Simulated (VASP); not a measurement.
**Pr2F: single point with PBE**

Pr2F:

```xyz
3
Lattice="5.1500 0.0000 0.0000 -2.5750 4.4600 0.0000 0.0000 0.0000 3.4006" Properties=species:S:1:pos:R:3 pbc="T T T"
Pr    0.0000    2.9734    1.7003
Pr    2.5750    1.4867    1.7003
F     0.0000    0.0000    1.7003
```

```
Program                : VASP 6.6.1
Task                   : single point
Functional             : PBE
Potentials or basis    : VASP PAW PBE potentials, release 64 (Pr_3, F), 4f in core
Cutoff                 : 600 eV
k mesh                 : 12 × 12 × 14
Occupations            : gaussian, width 0.1 eV
Spin                   : no spin polarisation
Dipole correction      : no
Further INCAR settings : ALGO = Normal; EDIFF = 1e-06; NBANDS = 22
```

```yaml
Pressure: -0.2 GPa
Band_gap_on_the_k_mesh: zero (an odd number of electrons rules out a gap without spin polarisation)
```

Stress tensor (GPa, compression positive):
```
-0.30  0.00  0.00
 0.00 -0.30  0.00
 0.00  0.00 -0.10
```

Levels at points of the mesh, in eV from the Fermi level:
```csv
k point,band 11,band 12,band 13,band 14,band 15,band 16,band 17,band 18,band 19,band 20
"(0.00, 0.00, 0.00)",-5.50,-4.29,-2.53,-0.52,0.76,1.96,1.96,2.36,2.36,2.39
"(0.50, 0.00, 0.00)",-5.46,-4.32,-1.46,-1.07,-0.59,0.15,1.28,2.03,2.66,2.93
"(0.00, 0.00, 0.50)",-5.35,-4.95,-1.41,-1.41,0.40,1.78,1.78,2.59,2.62,2.62
"(0.50, 0.00, 0.50)",-5.32,-5.12,-1.95,-0.97,-0.35,0.63,0.69,2.04,3.47,5.06
```

Wall time 2.3 min on 1 thread of AMD EPYC 9R45 96-Core Processor (Zen 5) (shared host), peak memory 0.39 GiB.

Caveat: spin-orbit coupling is left out, which moves the levels of the heavy elements; the 4f electrons are frozen in the core, so they carry no moment and show no levels; the run has no spin polarisation. With open d or f shells a metallic result of PBE can be an artefact of self-interaction; +U or a hybrid may open a gap.
